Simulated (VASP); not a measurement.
Here is a VASP 6.6.1 calculation.

POSCAR

```
Gd
1.0
   -2.0250000000      2.0250000000      2.0250000000
    2.0250000000     -2.0250000000      2.0250000000
    2.0250000000      2.0250000000     -2.0250000000
Gd
1
Direct
    0.0000000000      0.0000000000      0.0000000000
```

File INCAR.step1:

```
SYSTEM = Gd
PREC = Accurate
ENCUT = 520
ISMEAR = -1
SIGMA = 0.05
LREAL = .False.
LASPH = .True.
NELM = 150
ISPIN = 2
MAGMOM = 7
LMAXMIX = 6
NBANDS = 19
GGA = PE
ALGO = Normal
EDIFF = 1E-4
LWAVE = .True.
LCHARG = .False.
```

The input INCAR.step2:

```
SYSTEM = Gd
PREC = Accurate
ENCUT = 520
EDIFF = 1E-6
ISMEAR = -1
SIGMA = 0.05
LREAL = .False.
LASPH = .True.
NELM = 150
ALGO = Normal
ISIF = 2
LWAVE = .False.
LCHARG = .True.
ISPIN = 2
MAGMOM = 7
LORBIT = 11
LMAXMIX = 6
METAGGA = R2SCAN
LMIXTAU = .True.
LELF = .True.
LVHAR = .True.
NBANDS = 19
ISTART = 1
```

File KPOINTS:

```
regular mesh
0
Gamma
  9 9 9
  0 0 0
```

Potentials or basis: VASP PAW PBE potentials, release 64 (Gd).

Run with:

```console
$ cat potpaw_PBE.64/Gd/POTCAR > POTCAR
$ cp INCAR.step1 INCAR
$ mpirun -np 1 vasp_std > vasp.out
$ cp INCAR.step2 INCAR
$ mpirun -np 1 vasp_std > vasp.out
```

(1) What does it give for the band gap on the k mesh?

(2) Predict the site moments.

(3) Predict the net moment.

(4) Estimate the pressure.

Results:

(1) zero (filled and empty bands overlap).

(2) Gd +7.10 μB.

(3) 7.97 μB per cell.

(4) 0.3 GPa.

Caveat: the PAW data sets were made with another functional, which shifts forces and pressure a little; spin-orbit coupling is left out, which moves the levels of the heavy elements; semilocal functionals describe open f shells poorly, which spoils levels, moments and volumes.

The r2SCAN single point behind this took 2.3 min of wall time on one MPI rank of AMD EPYC 9R45 (Zen 5). The host was shared with other jobs.
